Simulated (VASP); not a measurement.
# BiN (P4/nmm) in VASP: a series of runs

BiN is run at these levels: PBE; tasks: single point.

Program: VASP 6.6.1. These are calculated values, not measurements. Logs are shortened: lines on timing, memory, paths and dates and some standing lists are left out, and cuts for length are marked.

### Step 1. The cell of the first run

Symmetry: P4/nmm, No. 129, tetragonal system. The conventional cell has a = 4.044 Å, b = 4.044 Å, c = 5.040 Å, α = 90.00°, β = 90.00°, γ = 90.00°. Within 3.0 Å of Bi (site symmetry 4mm) lie 4 N at 2.30 Å. N (site symmetry -4m2) has 4 Bi at 2.30 Å and 4 N at 2.86 Å within 3.0 Å.

### Step 2. Single point, PBE (20.61 Å³/atom)

INCAR reads:

```
ALGO = Normal
EDIFF = 1E-7
ENCUT = 520
GGA = PE
ISIF = 2
ISMEAR = 0
LASPH = True
LCHARG = False
LREAL = False
LWAVE = False
NBANDS = 28
NELM = 80
PREC = Accurate
SIGMA = 0.05
```

KPOINTS reads:

```
k-points
0
Gamma
  8 8 6
```

POSCAR reads:

```
BiN
1.0
    4.0440833517      0.0000000000      0.0000000000
    0.0000000000      4.0440833517      0.0000000000
    0.0000000000      0.0000000000      5.0401668586
Bi N
2 2
Direct
    0.5000000000      0.0000000000      0.2195037679
    0.0000000000      0.5000000000      0.7804962321
    0.0000000000      0.0000000000      0.0000000000
    0.5000000000      0.5000000000      0.0000000000
```

Potentials or basis: VASP PAW PBE potentials, release 64 (Bi_d, N).

The run is started by

```sh
> cat potpaw_PBE.64/Bi_d/POTCAR potpaw_PBE.64/N/POTCAR > POTCAR
> mpirun -np 1 vasp_std > vasp.out
```

OUTCAR:

```text
EDIFF = 1E-7
   ENCUT = 520
   GGA = PE
   ISIF = 2
   ISMEAR = 0
   LASPH = True
   LREAL = False
   NELM = 80
   PREC = Accurate

 ion  position               nearest neighbor table
   1  0.500  0.000  0.220-   3 2.30   4 2.30   4 2.30   3 2.30   2 3.62   2 3.62   2 3.62   2 3.62

   2  0.000  0.500  0.780-   3 2.30   4 2.30   3 2.30   4 2.30   1 3.62   1 3.62   1 3.62   1 3.62

   3  0.000  0.000  0.000-   1 2.30   2 2.30   2 2.30   1 2.30
   4  0.500  0.500  0.000-   1 2.30   2 2.30   1 2.30   2 2.30

  LATTYP: Found a simple tetragonal cell.
 ALAT       =     4.0440833517
 C/A-ratio  =     1.2463063741

  Lattice vectors:

 A1 = (   4.0440833517,   0.0000000000,   0.0000000000)
 A2 = (   0.0000000000,   4.0440833517,   0.0000000000)
 A3 = (   0.0000000000,   0.0000000000,   5.0401668586)

Analysis of symmetry for initial positions (statically):
=====================================================================
 Subroutine PRICEL returns:
 Original cell was already a primitive cell.

 Routine SETGRP: Setting up the symmetry group for a
 simple tetragonal supercell.

 Subroutine GETGRP returns: Found 16 space group operations
 (whereof  8 operations were pure point group operations)
 out of a pool of 16 trial point group operations.

The static configuration has the point symmetry D_2d.
 The point group associated with its full space group is D_4h.

Analysis of symmetry for dynamics (positions and initial velocities):
=====================================================================
 Subroutine PRICEL returns:
 Original cell was already a primitive cell.

 Routine SETGRP: Setting up the symmetry group for a
 simple tetragonal supercell.

 Subroutine GETGRP returns: Found 16 space group operations
 (whereof  8 operations were pure point group operations)
 out of a pool of 16 trial point group operations.

The dynamic configuration has the point symmetry D_2d.
 The point group associated with its full space group is D_4h.

 Subroutine INISYM returns: Found 16 space group operations
 (whereof  8 operations are pure point group operations),
 and found     1 'primitive' translations

----------------------------------------------------------------------------------------

                                     Primitive cell

  volume of cell :      82.4300

  direct lattice vectors                    reciprocal lattice vectors
     4.044083352  0.000000000  0.000000000     0.247274824  0.000000000  0.000000000
     0.000000000  4.044083352  0.000000000     0.000000000  0.247274824  0.000000000
     0.000000000  0.000000000  5.040166859     0.000000000  0.000000000  0.198406130

  length of vectors
     4.044083352  4.044083352  5.040166859     0.247274824  0.247274824  0.198406130

  position of ions in fractional coordinates (direct lattice)
     0.500000000  0.000000000  0.219503768
     0.000000000  0.500000000  0.780496232
     0.000000000  0.000000000  0.000000000
     0.500000000  0.500000000  0.000000000

  ion indices of the primitive-cell ions
   primitive index   ion index
                 1           1
                 2           2
                 3           3
                 4           4

----------------------------------------------------------------------------------------

 KPOINTS: k-points

Automatic generation of k-mesh.
 Grid dimensions read from file:
 generate k-points for:    8    8    6

 Generating k-lattice:

  Cartesian coordinates                     Fractional coordinates (reciprocal lattice)
     0.030909353  0.000000000  0.000000000     0.125000000  0.000000000  0.000000000
     0.000000000  0.030909353  0.000000000     0.000000000  0.125000000  0.000000000
     0.000000000  0.000000000  0.033067688     0.000000000  0.000000000  0.166666667

  Length of vectors
     0.030909353  0.030909353  0.033067688

  Shift w.r.t. Gamma in fractional coordinates (k-lattice)
     0.000000000  0.000000000  0.000000000

 Subroutine IBZKPT returns following result:
 ===========================================

 Found     60 irreducible k-points:

 Following reciprocal coordinates:
            Coordinates               Weight
  0.000000  0.000000  0.000000      1.000000
  0.125000  0.000000  0.000000      4.000000
  0.250000  0.000000  0.000000      4.000000
  0.375000  0.000000  0.000000      4.000000
  0.500000  0.000000  0.000000      2.000000
  0.125000  0.125000  0.000000      4.000000
[... 16 lines left out ...]
  0.375000  0.125000  0.166667     16.000000
  0.500000  0.125000  0.166667      8.000000
 [... further k-points ...]
   k-points           NKPTS =     60   k-points in BZ     NKDIM =     60   number of bands    NBANDS=     28
   number of dos      NEDOS =    301   number of ions     NIONS =      4
   total plane-waves  NPLWV =  36000
   dimension x,y,z NGX =    30 NGY =   30 NGZ =   40
   dimension x,y,z NGXF=    60 NGYF=   60 NGZF=   80
   ions per type =               2   2
   NGX,Y,Z   is equivalent  to a cutoff of  12.33, 12.33, 13.19 a.u.
   NGXF,Y,Z  is equivalent  to a cutoff of  24.67, 24.67, 26.39 a.u.
 SYSTEM =  unknown system
   PREC   = accura    normal or accurate (medium, high low for compatibility)
   ISTART =      0    job   : 0-new  1-cont  2-samecut
   ICHARG =      2    charge: 1-file 2-atom 10-const
   ISPIN  =      1    spin polarized calculation?
   LNONCOLLINEAR =      F non collinear calculations
   LSORBIT =      F    spin-orbit coupling
   LASPH  =      T    aspherical Exc in radial PAW
   ENCUT  =  520.0 eV  38.22 Ry    6.18 a.u.   7.52  7.52  9.37*2*pi/ulx,y,z
   NELM   =     80;   NELMIN=  2; NELMDL= -5     # of ELM steps
   EDIFF  = 0.1E-06   stopping-criterion for ELM
   LREAL  =      F    real-space projection
   EDIFFG = 0.1E-05   stopping-criterion for IOM
   NSW    =      0    number of steps for IOM
   IBRION =     -1    ionic relax: 0-MD 1-quasi-New 2-CG
   NFREE  =      0    steps in history (QN), initial steepest desc. (CG)
   ISIF   =      2    stress and relaxation
   ISYM   =      2    0-nonsym 1-usesym 2-fastsym
   POTIM  = 0.5000    time-step for ionic-motion
   TEBEG  =    0.0;   TEEND  =   0.0 temperature during run
   PSTRESS=    0.0 pullay stress
   NELECT =      40.0000    total number of electrons
   NUPDOWN=      -1.0000    fix difference up-down
   EMIN   =  10.00;   EMAX   =-10.00  energy-range for DOS
   EFERMI =   0.00;   METHOD = LEGACY
   ISMEAR =     0;   SIGMA  =   0.05  broadening in eV -4-tet -1-fermi 0-gaus
   EFERMI_NEDOS =   21; number of points for ismear=-14 and -15
   IALGO  =     38    algorithm
   IMIX   =      4    mixing-type and parameters
     AMIX     =   0.40;   BMIX     =  1.00
     AMIX_MAG =   1.60;   BMIX_MAG =  1.00
  volume/ion in A,a.u.               =      20.61       139.07
  Fermi-wavevector in a.u.,A,eV,Ry     =   1.286470  2.431077 22.517724  1.655006
  Thomas-Fermi vector in A             =   2.418543
   LORBIT       =      0    0 simple, 1 ext, 2 COOP (PROOUT), +10 PAW based schemes
   GGA     = PE    functional components
   LHFCALC =     F    Hartree Fock is set to
   AEXX    =    0.0000 exact exchange contribution
   IVDW    =     0    specifies the selected vdW correction
   LEPSILON=     F    determine dielectric tensor
   LRPA    =     F    only Hartree local field effects (RPA)
 non-spin polarized calculation
 Gauss-broadening in eV      SIGMA  =   0.05
  energy-cutoff  :      520.00
  volume of cell :       82.43
 maximum number of plane-waves:      2258
   NGX = 15   NGY = 15   NGZ = 19

 number of electron      40.0000009 magnetization

 Free energy of the ion-electron system (eV)
  ---------------------------------------------------
  ext. energy  EPLUGINS =         0.00000000
  ---------------------------------------------------
  free energy    TOTEN  =       -21.95732139 eV

  energy without entropy =      -21.95617002  energy(sigma->0) =      -21.95674570

 E-fermi :   6.2972     XC(G=0):  -9.8866

 val. band max:        6.2889013790   @ k =   0.5000   0.5000   0.0000
 cond. band min:       6.3014746027   @ k =   0.1250   0.0000   0.5000
 fundamental gap:      0.0125732237
 Fermi energy:         6.2972013174

 k-point     1 :       0.0000    0.0000    0.0000
  band No.  band energies     occupation
      1     -16.4832      2.00000
      2     -16.3886      2.00000
      3     -16.3886      2.00000
      4     -16.3572      2.00000
      5     -16.3200      2.00000
      6     -16.3185      2.00000
[... 20 lines left out ...]
     27      13.3459      0.00000
     28      13.4674      0.00000

 k-point     2 :       0.1250    0.0000    0.0000
  band No.  band energies     occupation
      1     -16.4777      2.00000
      2     -16.3861      2.00000
      3     -16.3814      2.00000
      4     -16.3529      2.00000
      5     -16.3242      2.00000
      6     -16.3203      2.00000
[... 20 lines left out ...]
     27      13.4534      0.00000
     28      14.2629      0.00000

 k-point     3 :       0.2500    0.0000    0.0000
  band No.  band energies     occupation
      1     -16.4640      2.00000
      2     -16.3793      2.00000
      3     -16.3617      2.00000
      4     -16.3437      2.00000
      5     -16.3397      2.00000
      6     -16.3340      2.00000
[... 20 lines left out ...]
     27      13.5252      0.00000
     28      15.7494      0.00000

 k-point     4 :       0.3750    0.0000    0.0000
  band No.  band energies     occupation
      1     -16.4437      2.00000
      2     -16.3799      2.00000
      3     -16.3694      2.00000
      4     -16.3460      2.00000
      5     -16.3402      2.00000
      6     -16.3174      2.00000
[... 578 lines left out ...]
     27      13.8359      0.00000
     28      15.3691      0.00000

 k-point    23 :       0.3750    0.1250    0.1667
  band No.  band energies     occupation
      1     -16.4491      2.00000
      2     -16.3978      2.00000
      3     -16.3618      2.00000
      4     -16.3398      2.00000
      5     -16.3328      2.00000
      6     -16.3145      2.00000
[... 20 lines left out ...]
     27      13.8944      0.00000
     28      14.6867      0.00000

 k-point    24 :       0.5000    0.1250    0.1667
  band No.  band energies     occupation
      1     -16.4273      2.00000
      2     -16.4273      2.00000
      3     -16.3506      2.00000
      4     -16.3506      2.00000
      5     -16.3217      2.00000
      6     -16.3217      2.00000
[... 20 lines left out ...]
     27      14.1554      0.00000
     28      14.1554      0.00000

 [... further k-points ...]
[... 5 lines left out ...]
  --------------------------------------------------------------------------------------
  -------------------------------------------------------------------------------------
  Total        0.5192345      0.5192345      0.4785401      0.0000000      0.0000000      0.0000000
  in kB       10.0922727     10.0922727      9.3013041      0.0000000      0.0000000      0.0000000
  external PRESSURE =       9.8286165 kB  Pullay stress =       0.0000000 kB

 VOLUME and BASIS-vectors are now :
 -----------------------------------------------------------------------------
  energy-cutoff  :      520.00
  volume of cell :       82.43
      direct lattice vectors                 reciprocal lattice vectors
     4.044083352  0.000000000  0.000000000     0.247274824  0.000000000  0.000000000
     0.000000000  4.044083352  0.000000000     0.000000000  0.247274824  0.000000000
     0.000000000  0.000000000  5.040166859     0.000000000  0.000000000  0.198406130

 POSITION                                       TOTAL-FORCE (eV/Angst)
 -----------------------------------------------------------------------------------
      2.02204      0.00000      1.10634         0.000000      0.000000      0.039432
      0.00000      2.02204      3.93383        -0.000000      0.000000     -0.039432
      0.00000      0.00000      0.00000        -0.000000      0.000000      0.000000
      2.02204      2.02204      0.00000         0.000000      0.000000      0.000000
 -----------------------------------------------------------------------------------
    total drift:                                0.000000      0.000000      0.000000

  FREE ENERGIE OF THE ION-ELECTRON SYSTEM (eV)
  ---------------------------------------------------
  free  energy   TOTEN  =       -21.9573213868 eV

  energy  without entropy=      -21.9561700218  energy(sigma->0) =      -21.95674570
```

Run time: 1.8 min. Hardware: 1 thread of Intel Xeon Platinum 8488C (Sapphire Rapids), shared host; peak memory 0.25 GiB.

What came out:

- Free energy: -21.9573 eV
- Pressure: 1.0 GPa
- Largest force: 0.039 eV/Å
- Band gap on the k mesh: zero (bands 20 and 21 overlap by 0.30 eV)

Forces in eV/Å, atoms in the order of the input:
```
Bi   0.000  0.000  0.039
Bi   0.000  0.000 -0.039
N    0.000  0.000  0.000
N    0.000  0.000  0.000
```

Levels at points of the mesh, in eV from the Fermi level:
| k point | band 17 | band 18 | band 19 | band 20 | band 21 | band 22 | band 23 | band 24 |
| --- | --- | --- | --- | --- | --- | --- | --- | --- |
| (0.00, 0.00, 0.00) | -1.32 | -1.32 | -1.00 | -0.55 | 1.01 | 2.59 | 4.37 | 4.37 |
| (0.50, 0.00, 0.00) | -3.18 | -3.18 | -2.16 | -2.16 | 2.53 | 2.53 | 5.30 | 5.30 |
| (0.50, 0.50, 0.00) | -2.77 | -2.77 | -0.01 | -0.01 | 0.64 | 0.64 | 3.74 | 3.74 |
| (0.00, 0.00, 0.50) | -1.44 | -1.44 | -1.13 | -1.05 | -0.22 | 2.53 | 2.53 | 2.92 |
| (0.50, 0.00, 0.50) | -3.34 | -3.34 | -1.07 | -1.07 | 3.08 | 3.08 | 4.71 | 4.71 |
| (0.50, 0.50, 0.50) | -3.45 | -3.45 | -0.01 | -0.01 | 3.43 | 3.43 | 3.86 | 3.86 |

Caveat: spin-orbit coupling is left out, which moves the levels of the heavy elements.

### Step 3. Single point, PBE (20.93 Å³/atom)

This run uses another cell than the first one, of 20.93 Å³/atom.

INCAR reads:

```
PREC = Accurate
ENCUT = 520
EDIFF = 1E-6
ISMEAR = 0
SIGMA = 0.05
LREAL = F
LASPH = T
NELM = 100
ALGO = Normal
ISIF = 2
LWAVE = F
LCHARG = F
GGA = PE
NBANDS = 28
```

KPOINTS reads:

```
Automatic mesh
0
Gamma
  8 8 6
```

POSCAR reads:

```
BiN
1.0
    4.0460944307      0.0000000000      0.0000000000
    0.0000000000      4.0460944307      0.0000000000
    0.0000000000      0.0000000000      5.1150808931
Bi N
2 2
Direct
    0.5000000000      0.0000000000      0.2164673065
    0.0000000000      0.5000000000      0.7835326935
    0.0000000000      0.0000000000      0.0000000000
    0.5000000000      0.5000000000      0.0000000000
```

Potentials or basis: VASP PAW PBE potentials, release 64 (Bi_d, N).

The run is started by

```sh
> cat potpaw_PBE.64/Bi_d/POTCAR potpaw_PBE.64/N/POTCAR > POTCAR
> mpirun -np 1 vasp_std > vasp.out
```

OUTCAR:

```text
PREC = Accurate
   ENCUT = 520
   EDIFF = 1E-6
   ISMEAR = 0
   LREAL = F
   LASPH = T
   NELM = 100
   ISIF = 2
   GGA = PE

 ion  position               nearest neighbor table
   1  0.500  0.000  0.216-   3 2.31   4 2.31   4 2.31   3 2.31   2 3.62   2 3.62   2 3.62   2 3.62

   2  0.000  0.500  0.784-   3 2.31   4 2.31   3 2.31   4 2.31   1 3.62   1 3.62   1 3.62   1 3.62

   3  0.000  0.000  0.000-   1 2.31   2 2.31   2 2.31   1 2.31
   4  0.500  0.500  0.000-   1 2.31   2 2.31   1 2.31   2 2.31

  LATTYP: Found a simple tetragonal cell.
 ALAT       =     4.0460944307
 C/A-ratio  =     1.2642020548

  Lattice vectors:

 A1 = (   4.0460944307,   0.0000000000,   0.0000000000)
 A2 = (   0.0000000000,   4.0460944307,   0.0000000000)
 A3 = (   0.0000000000,   0.0000000000,   5.1150808931)

Analysis of symmetry for initial positions (statically):
=====================================================================
 Subroutine PRICEL returns:
 Original cell was already a primitive cell.

[... 167 lines left out ...]
 Free energy of the ion-electron system (eV)
  ---------------------------------------------------
  ext. energy  EPLUGINS =         0.00000000
  ---------------------------------------------------
  free energy    TOTEN  =       -21.96335807 eV

  energy without entropy =      -21.96219254  energy(sigma->0) =      -21.96277531

 E-fermi :   6.1448     XC(G=0):  -9.7906

 val. band max:        6.1376134012   @ k =   0.5000   0.5000   0.0000
 cond. band min:       6.1459315990   @ k =   0.1250   0.0000   0.5000
 fundamental gap:      0.0083181978
 Fermi energy:         6.1448483153

 k-point     1 :       0.0000    0.0000    0.0000
  band No.  band energies     occupation
      1     -16.6344      2.00000
      2     -16.5398      2.00000
      3     -16.5398      2.00000
      4     -16.5091      2.00000
      5     -16.4726      2.00000
      6     -16.4725      2.00000
[... 733 lines left out ...]
     27      13.9816      0.00000
     28      13.9816      0.00000

 [... further k-points ...]
[... 5 lines left out ...]
  --------------------------------------------------------------------------------------
  -------------------------------------------------------------------------------------
  Total        0.3799596      0.3799596      0.3333679      0.0000000      0.0000000      0.0000000
  in kB        7.2698164      7.2698164      6.3783724      0.0000000      0.0000000      0.0000000
  external PRESSURE =       6.9726684 kB  Pullay stress =       0.0000000 kB

 VOLUME and BASIS-vectors are now :
 -----------------------------------------------------------------------------
  energy-cutoff  :      520.00
  volume of cell :       83.74
      direct lattice vectors                 reciprocal lattice vectors
     4.046094431  0.000000000  0.000000000     0.247151918  0.000000000  0.000000000
     0.000000000  4.046094431  0.000000000     0.000000000  0.247151918  0.000000000
     0.000000000  0.000000000  5.115080893     0.000000000  0.000000000  0.195500329

 POSITION                                       TOTAL-FORCE (eV/Angst)
 -----------------------------------------------------------------------------------
      2.02305      0.00000      1.10725         0.000000      0.000000      0.039177
      0.00000      2.02305      4.00783        -0.000000      0.000000     -0.039177
      0.00000      0.00000      0.00000         0.000000      0.000000      0.000000
      2.02305      2.02305      0.00000        -0.000000     -0.000000      0.000000
 -----------------------------------------------------------------------------------
    total drift:                                0.000000      0.000000      0.000000

  FREE ENERGIE OF THE ION-ELECTRON SYSTEM (eV)
  ---------------------------------------------------
  free  energy   TOTEN  =       -21.9633580696 eV

  energy  without entropy=      -21.9621925410  energy(sigma->0) =      -21.96277531
```

OSZICAR:

```text
N       E                     dE             d eps       ncg     rms          rms(c)
DAV:   1     0.435797555113E+03    0.43580E+03   -0.20695E+04  3360   0.170E+03
DAV:   2     0.276882594271E+02   -0.40811E+03   -0.39516E+03  3496   0.462E+02
DAV:   3    -0.250269137602E+02   -0.52715E+02   -0.51462E+02  4164   0.170E+02
DAV:   4    -0.274666097777E+02   -0.24397E+01   -0.24274E+01  3828   0.379E+01
DAV:   5    -0.275557831742E+02   -0.89173E-01   -0.89161E-01  4564   0.740E+00    0.131E+01
DAV:   6    -0.224327126236E+02    0.51231E+01   -0.40288E+01  4404   0.365E+01    0.622E+00
DAV:   7    -0.219823374964E+02    0.45038E+00   -0.51279E+00  3584   0.116E+01    0.288E+00
DAV:   8    -0.219877943951E+02   -0.54569E-02   -0.34613E-01  3844   0.315E+00    0.183E+00
DAV:   9    -0.219698647079E+02    0.17930E-01   -0.13094E-01  3732   0.185E+00    0.607E-01
DAV:  10    -0.219630609017E+02    0.68038E-02   -0.53054E-02  4300   0.127E+00    0.128E-01
DAV:  11    -0.219634031160E+02   -0.34221E-03   -0.49516E-03  3968   0.436E-01    0.123E-01
DAV:  12    -0.219633710363E+02    0.32080E-04   -0.52247E-04  4592   0.129E-01    0.328E-02
DAV:  13    -0.219633604355E+02    0.10601E-04   -0.39984E-05  4008   0.402E-02    0.180E-02
DAV:  14    -0.219633580427E+02    0.23928E-05   -0.15365E-05  3080   0.182E-02    0.286E-03
DAV:  15    -0.219633580696E+02   -0.26915E-07   -0.88550E-07  2200   0.612E-03
   1 F= -.21963358E+02 E0= -.21962775E+02  d E =-.116553E-02
```

It took 1.9 min on 1 thread of Intel Xeon Platinum 8488C (Sapphire Rapids), shared host; peak memory 0.24 GiB.

Results:

```yaml
Free_energy: -21.9634 eV
Pressure: 0.7 GPa
Largest_force: 0.039 eV/Å
Band_gap_on_the_k_mesh: zero (bands 20 and 21 overlap by 0.31 eV)
```

Forces in eV/Å, atoms in the order of the input:
```
Bi   0.000  0.000  0.039
Bi   0.000  0.000 -0.039
N    0.000  0.000  0.000
N    0.000  0.000  0.000
```

Stress tensor (GPa, compression positive):
```
0.73 0.00 0.00
0.00 0.73 0.00
0.00 0.00 0.64
```

Caveat: spin-orbit coupling is left out, which moves the levels of the heavy elements; this functional lacks dispersion, which binds layers or chains, so the pressure and a relaxed spacing across them are unreliable.
